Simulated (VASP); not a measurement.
# GaC2N: single point with PBE

Crystal: GaC2N.

```xyz
4
Lattice="2.8509 0.0000 0.0000 0.0000 2.7239 0.0000 0.0000 0.0000 4.4086" Properties=species:S:1:pos:R:3 pbc="T T T"
Ga    1.4255    0.0000    0.5316
C     0.0000    0.0000    3.5857
C     0.0000    1.3619    2.8195
N     1.4255    1.3619    1.8848
```

- Program: VASP 6.6.1
- Task: single point
- Functional: PBE
- Potentials or basis: VASP PAW PBE potentials, release 64 (Ga_d, C, N)
- Cutoff: 600 eV
- k mesh: 6 × 6 × 5
- Occupations: methfessel-paxton, width 0.0257 eV
- Spin: no spin polarisation

| Property | Result |
| --- | --- |
| Pressure | -0.3 GPa |
| Largest force | 0.026 eV/Å |
| Band gap on the k mesh | zero (bands 13 and 14 overlap by 0.26 eV) |

Forces in eV/Å, atoms in the order of the input:
```
Ga   0.000  0.000 -0.011
C    0.000  0.000  0.026
C    0.000  0.000 -0.014
N    0.000  0.000 -0.002
```

Stress tensor (GPa, compression positive):
```
-0.36  0.00  0.00
 0.00 -0.15  0.00
 0.00  0.00 -0.35
```

Levels at points of the mesh, in eV from the Fermi level:
```csv
k point,band 10,band 11,band 12,band 13,band 14,band 15,band 16,band 17
"(0.00, 0.00, 0.00)",-6.58,-2.47,-1.34,-0.25,-0.21,3.32,4.57,4.90
"(0.50, 0.00, 0.00)",-7.05,-6.21,-5.59,-1.97,4.04,5.47,5.72,6.97
"(0.00, 0.50, 0.00)",-6.98,-6.73,-5.78,0.00,1.02,3.46,4.30,5.16
"(0.50, 0.50, 0.00)",-7.74,-6.55,-4.95,-3.86,0.27,2.66,2.80,4.31
```

Run time: 37 s on 1 thread of Intel(R) Xeon(R) Processor (Emerald Rapids), on a shared host, peak memory 0.18 GiB.

Caveat: the k points lie up to 0.38 Å⁻¹ apart; semilocal functionals underestimate gaps, and a narrow one can read as zero.
